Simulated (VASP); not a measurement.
# KScSe2 in VASP: notebook

KScSe2 is run at these levels: PBEsol, r2SCAN+rVV10; tasks: single point.

Program: VASP 6.6.1. These are calculated values, not measurements. Logs are shortened: lines on timing, memory, paths and dates and some standing lists are left out, and cuts for length are marked.

### Step 1. The cell of the first run

It takes space group P4/nmm (No. 129, tetragonal). The conventional cell has a = 4.114 Å, b = 4.114 Å, c = 12.129 Å, α = 90.00°, β = 90.00°, γ = 90.00°. K (site symmetry 4mm) has 6 Se at 3.01 to 3.48 Å and 8 K at 3.96 to 4.11 Å and 4 Sc at 4.34 Å within 4.4 Å. Se (site symmetry 4mm) has 1 Sc at 2.43 Å and 4 K at 3.01 Å within 3.2 Å. Within 3.6 Å of Se (site symmetry 4mm) lie 5 Sc at 2.75 to 2.92 Å and 1 K at 3.47 Å. Sc (site symmetry 4mm) has 6 Se at 2.43 to 2.92 Å within 3.2 Å.

### Step 2. Single point, PBEsol

INCAR

```
PREC = Accurate
ENCUT = 520
EDIFF = 1E-7
ISMEAR = -1
SIGMA = 0.03
LREAL = F
LASPH = T
NELM = 100
ALGO = Normal
ISIF = 2
LWAVE = F
LCHARG = F
GGA = PS
NBANDS = 42
```

KPOINTS

```
Automatic mesh
0
Gamma
  6 6 2
```

POSCAR

```
KScSe2
1.0
    4.1140444218      0.0000000000      0.0000000000
    0.0000000000      4.1140444218      0.0000000000
    0.0000000000      0.0000000000     12.1287909855
K Se Sc
2 4 2
Direct
    0.5000000000      0.0000000000      0.8891910945
    0.0000000000      0.5000000000      0.1108089055
    0.5000000000      0.0000000000      0.1760129793
    0.0000000000      0.5000000000      0.3967719882
    0.5000000000      0.0000000000      0.6032280118
    0.0000000000      0.5000000000      0.8239870207
    0.5000000000      0.0000000000      0.3762033350
    0.0000000000      0.5000000000      0.6237966650
```

Potentials or basis: VASP PAW PBE potentials, release 64 (K_sv, Se, Sc_sv).

Run with:

```sh
$ cat potpaw_PBE.64/K_sv/POTCAR potpaw_PBE.64/Se/POTCAR potpaw_PBE.64/Sc_sv/POTCAR > POTCAR
$ mpirun -np 1 vasp_std > vasp.out
```

OUTCAR:

```text
PREC = Accurate
   ENCUT = 520
   EDIFF = 1E-7
   ISMEAR = -1
   LREAL = F
   LASPH = T
   NELM = 100
   ISIF = 2
   GGA = PS

 ion  position               nearest neighbor table
   1  0.500  0.000  0.889-   6 3.01   6 3.01   6 3.01   6 3.01
   2  0.000  0.500  0.111-   3 3.01   3 3.01   3 3.01   3 3.01
   3  0.500  0.000  0.176-   7 2.43   2 3.01   2 3.01   2 3.01   2 3.01
   4  0.000  0.500  0.397-   8 2.75   7 2.92   7 2.92   7 2.92   7 2.92
   5  0.500  0.000  0.603-   7 2.75   8 2.92   8 2.92   8 2.92   8 2.92
   6  0.000  0.500  0.824-   8 2.43   1 3.01   1 3.01   1 3.01   1 3.01
   7  0.500  0.000  0.376-   3 2.43   5 2.75   4 2.92   4 2.92   4 2.92   4 2.92
   8  0.000  0.500  0.624-   6 2.43   4 2.75   5 2.92   5 2.92   5 2.92   5 2.92

  LATTYP: Found a simple tetragonal cell.
 ALAT       =     4.1140444218
 C/A-ratio  =     2.9481429323

  Lattice vectors:

 A1 = (   4.1140444218,   0.0000000000,   0.0000000000)
 A2 = (   0.0000000000,   4.1140444218,   0.0000000000)
 A3 = (   0.0000000000,   0.0000000000,  12.1287909855)

Analysis of symmetry for initial positions (statically):
=====================================================================
 Subroutine PRICEL returns:
 Original cell was already a primitive cell.

 Routine SETGRP: Setting up the symmetry group for a
 simple tetragonal supercell.

 Subroutine GETGRP returns: Found 16 space group operations
 (whereof  8 operations were pure point group operations)
 out of a pool of 16 trial point group operations.

The static configuration has the point symmetry D_2d.
 The point group associated with its full space group is D_4h.

Analysis of symmetry for dynamics (positions and initial velocities):
=====================================================================
 Subroutine PRICEL returns:
 Original cell was already a primitive cell.

 Routine SETGRP: Setting up the symmetry group for a
 simple tetragonal supercell.

 Subroutine GETGRP returns: Found 16 space group operations
 (whereof  8 operations were pure point group operations)
 out of a pool of 16 trial point group operations.

The dynamic configuration has the point symmetry D_2d.
 The point group associated with its full space group is D_4h.

 Subroutine INISYM returns: Found 16 space group operations
 (whereof  8 operations are pure point group operations),
 and found     1 'primitive' translations

----------------------------------------------------------------------------------------

                                     Primitive cell

  volume of cell :     205.2842

  direct lattice vectors                    reciprocal lattice vectors
     4.114044422  0.000000000  0.000000000     0.243069811  0.000000000  0.000000000
     0.000000000  4.114044422  0.000000000     0.000000000  0.243069811  0.000000000
     0.000000000  0.000000000 12.128790986     0.000000000  0.000000000  0.082448449

  length of vectors
     4.114044422  4.114044422 12.128790986     0.243069811  0.243069811  0.082448449

  position of ions in fractional coordinates (direct lattice)
     0.500000000  0.000000000  0.889191094
     0.000000000  0.500000000  0.110808906
     0.500000000  0.000000000  0.176012979
     0.000000000  0.500000000  0.396771988
     0.500000000  0.000000000  0.603228012
     0.000000000  0.500000000  0.823987021
     0.500000000  0.000000000  0.376203335
     0.000000000  0.500000000  0.623796665

  ion indices of the primitive-cell ions
   primitive index   ion index
                 1           1
                 2           2
                 3           3
                 4           4
                 5           5
                 6           6
                 7           7
                 8           8

----------------------------------------------------------------------------------------

 KPOINTS: Automatic mesh

Automatic generation of k-mesh.
 Grid dimensions read from file:
 generate k-points for:    6    6    2

 Generating k-lattice:

  Cartesian coordinates                     Fractional coordinates (reciprocal lattice)
     0.040511635  0.000000000  0.000000000     0.166666667  0.000000000  0.000000000
     0.000000000  0.040511635  0.000000000     0.000000000  0.166666667  0.000000000
     0.000000000  0.000000000  0.041224224     0.000000000  0.000000000  0.500000000

  Length of vectors
     0.040511635  0.040511635  0.041224224

  Shift w.r.t. Gamma in fractional coordinates (k-lattice)
     0.000000000  0.000000000  0.000000000

 Subroutine IBZKPT returns following result:
 ===========================================

 Found     20 irreducible k-points:

 Following reciprocal coordinates:
            Coordinates               Weight
  0.000000  0.000000  0.000000      1.000000
  0.166667  0.000000  0.000000      4.000000
  0.333333  0.000000  0.000000      4.000000
  0.500000  0.000000  0.000000      2.000000
  0.166667  0.166667  0.000000      4.000000
  0.333333  0.166667  0.000000      8.000000
[... 12 lines left out ...]
  0.500000  0.333333  0.500000      4.000000
  0.500000  0.500000  0.500000      1.000000
   k-points           NKPTS =     20   k-points in BZ     NKDIM =     20   number of bands    NBANDS=     42
   number of dos      NEDOS =    301   number of ions     NIONS =      8
   total plane-waves  NPLWV =  92160
   dimension x,y,z NGX =    32 NGY =   32 NGZ =   90
   dimension x,y,z NGXF=    64 NGYF=   64 NGZF=  180
   ions per type =               2   4   2
   NGX,Y,Z   is equivalent  to a cutoff of  12.93, 12.93, 12.34 a.u.
   NGXF,Y,Z  is equivalent  to a cutoff of  25.86, 25.86, 24.67 a.u.
 SYSTEM =  unknown system
   PREC   = accura    normal or accurate (medium, high low for compatibility)
   ISTART =      0    job   : 0-new  1-cont  2-samecut
   ICHARG =      2    charge: 1-file 2-atom 10-const
   ISPIN  =      1    spin polarized calculation?
   LNONCOLLINEAR =      F non collinear calculations
   LSORBIT =      F    spin-orbit coupling
   LASPH  =      T    aspherical Exc in radial PAW
   ENCUT  =  520.0 eV  38.22 Ry    6.18 a.u.   7.65  7.65 22.55*2*pi/ulx,y,z
   NELM   =    100;   NELMIN=  2; NELMDL= -5     # of ELM steps
   EDIFF  = 0.1E-06   stopping-criterion for ELM
   LREAL  =      F    real-space projection
   EDIFFG = 0.1E-05   stopping-criterion for IOM
   NSW    =      0    number of steps for IOM
   IBRION =     -1    ionic relax: 0-MD 1-quasi-New 2-CG
   NFREE  =      0    steps in history (QN), initial steepest desc. (CG)
   ISIF   =      2    stress and relaxation
   ISYM   =      2    0-nonsym 1-usesym 2-fastsym
   POTIM  = 0.5000    time-step for ionic-motion
   TEBEG  =    0.0;   TEEND  =   0.0 temperature during run
   PSTRESS=    0.0 pullay stress
   NELECT =      64.0000    total number of electrons
   NUPDOWN=      -1.0000    fix difference up-down
   EMIN   =  10.00;   EMAX   =-10.00  energy-range for DOS
   EFERMI =   0.00;   METHOD = LEGACY
   ISMEAR =    -1;   SIGMA  =   0.03  broadening in eV -4-tet -1-fermi 0-gaus
   EFERMI_NEDOS =   21; number of points for ismear=-14 and -15
   IALGO  =     38    algorithm
   IMIX   =      4    mixing-type and parameters
     AMIX     =   0.40;   BMIX     =  1.00
     AMIX_MAG =   1.60;   BMIX_MAG =  1.00
  volume/ion in A,a.u.               =      25.66       173.17
  Fermi-wavevector in a.u.,A,eV,Ry     =   1.110068  2.097725 16.765799  1.232251
  Thomas-Fermi vector in A             =   2.246615
   LORBIT       =      0    0 simple, 1 ext, 2 COOP (PROOUT), +10 PAW based schemes
   GGA     = PS    functional components
   LHFCALC =     F    Hartree Fock is set to
   AEXX    =    0.0000 exact exchange contribution
   IVDW    =     0    specifies the selected vdW correction
   LEPSILON=     F    determine dielectric tensor
   LRPA    =     F    only Hartree local field effects (RPA)
 non-spin polarized calculation
  energy-cutoff  :      520.00
  volume of cell :      205.28
 maximum number of plane-waves:      5582
 NGX is ok and might be reduce to    32
   NGX = 15   NGY = 15   NGZ = 45

 number of electron      64.0000004 magnetization

 Free energy of the ion-electron system (eV)
  ---------------------------------------------------
  ext. energy  EPLUGINS =         0.00000000
  ---------------------------------------------------
  free energy    TOTEN  =       -41.95438954 eV

  energy without entropy =      -41.95344311  energy(sigma->0) =      -41.95391633

 E-fermi :   2.1834     XC(G=0):  -9.2452

 val. band max:        2.0885233014   @ k =   0.0000   0.0000   0.5000
 cond. band min:       2.2612750172   @ k =   0.0000   0.0000   0.0000
 fundamental gap:      0.1727517158
 Fermi energy:         2.1833567010

 k-point     1 :       0.0000    0.0000    0.0000
  band No.  band energies     occupation
      1     -47.5246      2.00000
      2     -47.5230      2.00000
      3     -26.7177      2.00000
      4     -26.6884      2.00000
      5     -26.2886      2.00000
      6     -26.2886      2.00000
[... 34 lines left out ...]
     41       4.8171      0.00000
     42       4.8572      0.00000

 k-point     2 :       0.1667    0.0000    0.0000
  band No.  band energies     occupation
      1     -47.5243      2.00000
      2     -47.5229      2.00000
      3     -26.7128      2.00000
      4     -26.6874      2.00000
      5     -26.2937      2.00000
      6     -26.2882      2.00000
[... 34 lines left out ...]
     41       4.9529      0.00000
     42       5.2052      0.00000

 k-point     3 :       0.3333    0.0000    0.0000
  band No.  band energies     occupation
      1     -47.5235      2.00000
      2     -47.5227      2.00000
      3     -26.7016      2.00000
      4     -26.6869      2.00000
      5     -26.3037      2.00000
      6     -26.3006      2.00000
[... 717 lines left out ...]
      4     -26.6836      2.00000
      5     -26.3057      2.00000
      6     -26.3057      2.00000
[... 34 lines left out ...]
     41       5.1569      0.00000
     42       5.1569      0.00000

 k-point    20 :       0.5000    0.5000    0.5000
  band No.  band energies     occupation
      1     -47.5220      2.00000
      2     -47.5220      2.00000
      3     -26.6810      2.00000
      4     -26.6810      2.00000
      5     -26.3071      2.00000
      6     -26.3071      2.00000
[... 34 lines left out ...]
     41       4.7115      0.00000
     42       4.7115      0.00000

------------------------ aborting loop because EDIFF is reached ----------------------------------------

  FORCE on cell =-STRESS in cart. coord.  units (eV):
  Direction    XX          YY          ZZ          XY          YZ          ZX
  --------------------------------------------------------------------------------------
  -------------------------------------------------------------------------------------
  Total        0.1974278      0.1974278      0.3191433      0.0000000      0.0000000      0.0000000
  in kB        1.5408607      1.5408607      2.4908113      0.0000000      0.0000000      0.0000000
  external PRESSURE =       1.8575109 kB  Pullay stress =       0.0000000 kB

 VOLUME and BASIS-vectors are now :
 -----------------------------------------------------------------------------
  energy-cutoff  :      520.00
  volume of cell :      205.28
      direct lattice vectors                 reciprocal lattice vectors
     4.114044422  0.000000000  0.000000000     0.243069811  0.000000000  0.000000000
     0.000000000  4.114044422  0.000000000     0.000000000  0.243069811  0.000000000
     0.000000000  0.000000000 12.128790986     0.000000000  0.000000000  0.082448449

 POSITION                                       TOTAL-FORCE (eV/Angst)
 -----------------------------------------------------------------------------------
      2.05702      0.00000     10.78481         0.000000     -0.000000      0.012143
      0.00000      2.05702      1.34398        -0.000000      0.000000     -0.012143
      2.05702      0.00000      2.13482         0.000000     -0.000000     -0.022491
      0.00000      2.05702      4.81236         0.000000     -0.000000     -0.006482
      2.05702      0.00000      7.31643         0.000000     -0.000000      0.006482
      0.00000      2.05702      9.99397         0.000000     -0.000000      0.022491
      2.05702      0.00000      4.56289         0.000000     -0.000000      0.018697
      0.00000      2.05702      7.56590        -0.000000      0.000000     -0.018697
 -----------------------------------------------------------------------------------
    total drift:                                0.000000      0.000000     -0.000000

  FREE ENERGIE OF THE ION-ELECTRON SYSTEM (eV)
  ---------------------------------------------------
  free  energy   TOTEN  =       -41.9543895426 eV

  energy  without entropy=      -41.9534431130  energy(sigma->0) =      -41.95391633
```

It took 2.8 min on 1 thread of Intel Xeon Platinum 8488C (Sapphire Rapids), shared host; peak memory 0.4 GiB.

What came out:

| Item | Value |
| --- | --- |
| Free energy | -41.9544 eV |
| Pressure | 0.2 GPa |
| Largest force | 0.022 eV/Å |
| Band gap on the k mesh | 0.17 eV |

Forces on the atoms (eV/Å):
```
K    0.000  0.000  0.012
K    0.000  0.000 -0.012
Se   0.000  0.000 -0.022
Se   0.000  0.000 -0.006
Se   0.000  0.000  0.006
Se   0.000  0.000  0.022
Sc   0.000  0.000  0.019
Sc   0.000  0.000 -0.019
```

Levels at points of the mesh, in eV from the valence-band top:
```csv
k point,band 30,band 31,band 32,band 33,band 34,band 35
"(0.00, 0.00, 0.00)",-0.28,-0.02,-0.02,0.17,0.78,1.48
"(0.50, 0.00, 0.00)",-1.23,-0.48,-0.48,2.22,2.22,2.32
"(0.50, 0.50, 0.00)",-1.17,-0.98,-0.98,1.77,1.77,2.37
"(0.00, 0.00, 0.50)",-0.30,0.00,0.00,0.17,0.78,1.48
"(0.50, 0.00, 0.50)",-1.03,-0.48,-0.48,2.18,2.18,2.32
"(0.50, 0.50, 0.50)",-1.28,-0.98,-0.98,1.86,1.86,2.38
```

Caveat: the PAW data sets were made with another functional, which shifts forces and pressure a little. A k mesh can miss the band edges.

### Step 3. Single point, PBEsol

This run uses another cell than the first one, of 25.74 Å³/atom.

INCAR

```
SYSTEM = KScSe2
PREC     = Accurate       ! precision mode
ENCUT    = 520            ! plane-wave cutoff, eV
EDIFF    = 1E-6           ! SCF threshold, eV
ISMEAR   = -1             ! smearing method
SIGMA    = 0.05           ! smearing width, eV
LREAL    = .FALSE.        ! projectors in reciprocal space
LASPH    = .TRUE.         ! aspherical terms in the spheres
NELM     = 100            ! most SCF steps
ALGO     = Normal         ! electronic algorithm
ISIF     = 2              ! what is computed and relaxed
LWAVE    = .FALSE.        ! write WAVECAR
LCHARG   = .TRUE.         ! write CHGCAR
GGA      = PS             ! functional
LELF     = .TRUE.         ! ELF
LVHAR    = .TRUE.       
NBANDS   = 42             ! bands
```

KPOINTS

```
Automatic mesh
0
G
  4 4 2
  0 0 0
```

POSCAR

```
KScSe2
1.0
    4.1256990205     -0.0078645360      0.0065718049
   -0.0078677629      4.1245645447     -0.0052248714
    0.0198806059     -0.0147603286     12.1003392831
K Se Sc
2 4 2
Direct
    0.4959933065     -0.0095739224      0.8941233215
   -0.0061984532      0.4921961329      0.1167003949
    0.4933791313     -0.0074612197      0.1809707698
   -0.0033801525      0.4897793084      0.4021214357
    0.4931564605     -0.0073724161      0.6087148504
   -0.0035890216      0.4900883596      0.8298634428
    0.4762974097      0.0053117747      0.3816420817
    0.0136084913      0.4769604539      0.6291929267
```

Potentials or basis: VASP PAW PBE potentials, release 64 (K_sv, Se, Sc_sv).

Run with:

```sh
$ cat potpaw_PBE.64/K_sv/POTCAR potpaw_PBE.64/Se/POTCAR potpaw_PBE.64/Sc_sv/POTCAR > POTCAR
$ mpirun -np 1 vasp_std > vasp.out
```

It took 2.5 min on 1 thread of Intel Xeon Platinum 8488C (Sapphire Rapids), shared host; peak memory 0.39 GiB.

It converged, with:

| Property | Result |
| --- | --- |
| Free energy | -41.9312 eV |
| Pressure | 0.2 GPa |
| Largest force | 0.021 eV/Å |
| Band gap on the k mesh | 0.28 eV |

Forces on the atoms (eV/Å):
```
K    0.000  0.000  0.011
K    0.000  0.000 -0.011
Se   0.002 -0.002 -0.019
Se  -0.005  0.004 -0.009
Se   0.006 -0.004  0.009
Se  -0.002  0.001  0.019
Sc   0.002 -0.001  0.020
Sc  -0.002  0.002 -0.020
```

Stress tensor (GPa, compression positive):
```
 0.15  0.01 -0.01
 0.01  0.15  0.00
-0.01  0.00  0.25
```

Levels at points of the mesh, in eV from the valence-band top:
```tsv
k point	band 30	band 31	band 32	band 33	band 34	band 35
(0.00, 0.00, 0.00)	-0.27	-0.02	-0.02	0.28	0.86	1.53
(0.50, 0.00, 0.00)	-1.18	-0.47	-0.47	2.15	2.21	2.31
(0.00, 0.50, 0.00)	-1.18	-0.47	-0.47	2.14	2.20	2.31
(0.50, 0.50, 0.00)	-1.14	-0.94	-0.94	1.79	1.80	2.36
(0.00, 0.00, 0.50)	-0.29	0.00	0.00	0.28	0.86	1.53
(0.50, 0.00, 0.50)	-1.00	-0.47	-0.47	2.12	2.20	2.30
(0.00, 0.50, 0.50)	-1.00	-0.47	-0.47	2.11	2.18	2.32
(0.50, 0.50, 0.50)	-1.25	-0.95	-0.94	1.89	1.89	2.37
```

Caveat: the PAW data sets were made with another functional, which shifts forces and pressure a little.

[end of part 1 of 2]
